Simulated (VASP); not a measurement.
Write the native input for VASP 6.6.1 that does the following.

```yaml
Task: single point
Functional: PBEsol
Potentials_or_basis: VASP PAW PBE potentials, release 64 (Si, Ge_d)
Cutoff: 520 eV
k_mesh: 2 × 2 × 2
Occupations: gaussian, width 0.05 eV
Spin: no spin polarisation
Dipole_correction: no
Further_INCAR_settings: LREAL = Auto; ALGO = Normal; EDIFF = 1e-06; NBANDS = 53
```

The structure of Si16Ge (a cell with a defect) lies in POSCAR:

```
Si16Ge
1.0
    0.0000000000      5.4300000000      5.4300000000
    5.4300000000      0.0000000000      5.4300000000
    5.4300000000      5.4300000000      0.0000000000
Si Ge
16 1
Direct
    0.0266772560     -0.0083168508     -0.0092450276
    0.1312246777      0.1258274401      0.1250162063
   -0.0030987109      0.0101169429      0.4964911602
    0.1313444751      0.1257645488      0.6178295580
   -0.0032709024      0.4972764273      0.0094598527
    0.1311801105      0.6187432781      0.1249860037
   -0.0030910681      0.4971400552      0.4963988029
    0.1043036832      0.6322370166      0.6316738490
    0.5024494475      0.0070004604      0.0062157459
    0.6542448435      0.1156827808      0.1149649171
    0.5025382136      0.0069194291      0.4842242173
    0.6160481584      0.1473010129      0.6183792818
    0.5024948435      0.4850602210      0.0061543278
    0.6160541436      0.6193254144      0.1462880295
    0.4683281768      0.5110836096      0.5101204420
    0.6162478821      0.6189655617      0.6181160221
    0.7127286372      0.7630291897      0.7618470534
```

The input as run:

INCAR

```
PREC     = Accurate       # precision mode
ENCUT    = 520            # plane-wave cutoff, eV
EDIFF    = 1E-6           # SCF threshold, eV
ISMEAR   = 0              # smearing method
SIGMA    = 0.05           # smearing width, eV
LREAL    = Auto         
LASPH    = True           # aspherical terms in the spheres
NELM     = 80             # most SCF steps
ALGO     = Normal         # electronic algorithm
ISIF     = 2              # what is computed and relaxed
LWAVE    = False          # write WAVECAR
LCHARG   = False          # write CHGCAR
GGA      = PS             # functional
NBANDS   = 53             # bands
```

KPOINTS

```
Automatic mesh
0
Gamma
  2 2 2
```

Potentials or basis: VASP PAW PBE potentials, release 64 (Si, Ge_d).

Run with:

```console
$ cat potpaw_PBE.64/Si/POTCAR potpaw_PBE.64/Ge_d/POTCAR > POTCAR
$ mpirun -np 1 vasp_std > vasp.out
```

It gave:

```json
{
  "Pressure": "4.5 GPa",
  "Largest force": "0.178 eV/Å",
  "Band gap on the k mesh": "zero (bands 39 and 40 overlap by 0.26 eV)"
}
```

Caveat: the k points lie up to 0.50 Å⁻¹ apart; the PAW data sets were made with another functional, which shifts forces and pressure a little.

Wall time 5 min on 1 thread of Intel(R) Xeon(R) Processor (Emerald Rapids) (shared host), peak memory 0.49 GiB.
